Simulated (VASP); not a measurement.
Input of a VASP 6.6.1 run:

File INCAR:

```
SYSTEM = FeO
ALGO = Normal
EDIFF = 1E-6
ENCUT = 520
GGA = PS
ISIF = 2
ISMEAR = 0
ISPIN = 2
LASPH = .TRUE.
LCHARG = .FALSE.
LMAXMIX = 4
LORBIT = 11
LREAL = .FALSE.
LWAVE = .FALSE.
MAGMOM = 3.79 0.36
NBANDS = 18
NELM = 150
PREC = Accurate
SIGMA = 0.1
```

Contents of KPOINTS:

```
k-points
0
G
  12 12 12
  0 0 0
```

The input POSCAR:

```
FeO
1.0
    1.4987890152      0.8653262414      2.4580517380
   -1.4987890152      0.8653262414      2.4580517380
    0.0000000000     -1.7306524828      2.4580517380
Fe O
1 1
Direct
    0.0000000000      0.0000000000      0.0000000000
    0.5000000000      0.5000000000      0.5000000000
```

Potentials or basis: VASP PAW PBE potentials, release 64 (Fe, O).

The run is started by

```console
$ cat potpaw_PBE.64/Fe/POTCAR potpaw_PBE.64/O/POTCAR > POTCAR
$ mpirun -np 1 vasp_std > vasp.out
```

Problem. Estimate the net moment.

Solution. 4.00 μB per cell.

Problem. What does it give for the pressure?

Solution. 0.5 GPa.

Problem. What does it give for the site moments?

Solution. Fe +3.60; O +0.31 μB.

Stress tensor (GPa, compression positive):
```
0.60 0.00 0.00
0.00 0.60 0.00
0.00 0.00 0.29
```

Caveat: the PAW data sets were made with another functional, which shifts forces and pressure a little; a cell with one magnetic atom can't hold antiferromagnetic order, which such compounds often take.

The PBEsol single point behind this (2 atoms in its input) needed 94 s of wall time on one MPI rank of Intel Xeon 8481C. The host was shared, so the time is rough.
